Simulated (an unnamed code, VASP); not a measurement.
## CdS: VASP beside the unnamed code

Contents of INCAR:

```
SYSTEM = CdS
  PREC = Accurate
  ENCUT = 630
  EDIFF = 1E-6
  ISMEAR = -1
  SIGMA = 0.02
  LREAL = .False.
  LASPH = .True.
  NELM = 200
  ALGO = Normal
  ISIF = 2
  LWAVE = .False.
  LCHARG = .False.
  MAGMOM = 0 0 0 0 0 0
  LORBIT = 11
  LSORBIT = .True.
  GGA_COMPAT = .False.
  LORBMOM = .True.
  GGA = PE
  NBANDS = 38
```

Contents of KPOINTS:

```
Automatic mesh
0
Gamma
  8 8 8
  0 0 0
```

File POSCAR:

```
CdS
1.0
    0.0000000000      2.7267765870      2.7267765870
    2.7267765870      0.0000000000      2.7267765870
    2.7267765870      2.7267765870      0.0000000000
Cd S
1 1
Direct
    0.0000000000      0.0000000000      0.0000000000
    0.5000000000      0.5000000000      0.5000000000
```

Input for the unnamed code:

```yaml
crystal:
  lattice:
    - [0.0, 2.726776587, 2.726776587]
    - [2.726776587, 0.0, 2.726776587]
    - [2.726776587, 2.726776587, 0.0]
  atoms:
    - { symbol: Cd, position: [0.0, 0.0, 0.0] }
    - { symbol: S, position: [0.5, 0.5, 0.5] }
kpoints:
  mp_grid: { grid: [8, 8, 8] }
  band_path:
    path:
      - [0.0, 0.0, 0.0]
      - [0.5, 0.0, 0.5]
      - [0.625, 0.25, 0.625]
      - [0.375, 0.375, 0.75]
      - [0.5, 0.5, 0.5]
      - [0.5, 0.25, 0.75]
      - [0.0, 0.0, 0.5]
      - [0.0, 0.5, 0.5]
    npoints: 1
hamiltonian:
  xc: pbe
scf:
  occupations: { method: fermi_dirac, width: 0.02 }
  n_extra_bands: 8
magnetization:
  noncollinear: true
  spin_orbit: true
output:
  forces: true
  stress: true
  eigenvalues: true
  write_density: true
  write_potential: true
  elf: true
  volumetric_format: npy
```

Alike in both runs: task single point; functional PBE; k mesh 8 × 8 × 8; occupations fermi-dirac, width 0.02 eV; non-collinear spin, spin-orbit coupling.

|  | VASP | unnamed code |
| --- | --- | --- |
| version | VASP 6.6.1 | unnamed code |
| potentials or method | VASP PAW PBE potentials, release 64 (Cd_sv_GW, S) | plane waves, PAW |
| plane-wave cutoff (eV) | 630 | 420 |
| valence electrons in the cell | 26 | 26 |

VASP gave:

- pressure (GPa): 1.5

Task: What did the unnamed code give for the same quantities?

Result: Pressure (GPa): 1.7.

Time and hardware:

|  | VASP | unnamed code |
| --- | --- | --- |
| wall time | not given | 5.9 s |
| run on | 1 core | 2 threads |
| processor | Intel Xeon Platinum 8488C (Sapphire Rapids) | Arm Neoverse V1 |
| launch command | `mpirun -np 1 vasp_ncl > vasp.out` | `dft run input.yaml --threads 2 --pin off --max-ram 2211MiB --backend cpu --events-out ev --progress --plain --runs-dir out` |

Each time is that of a single run on a host shared with other jobs, which can slow it. A run may also have computed things that aren't shown. The unnamed code was a development build. These times show the scale of the cost.
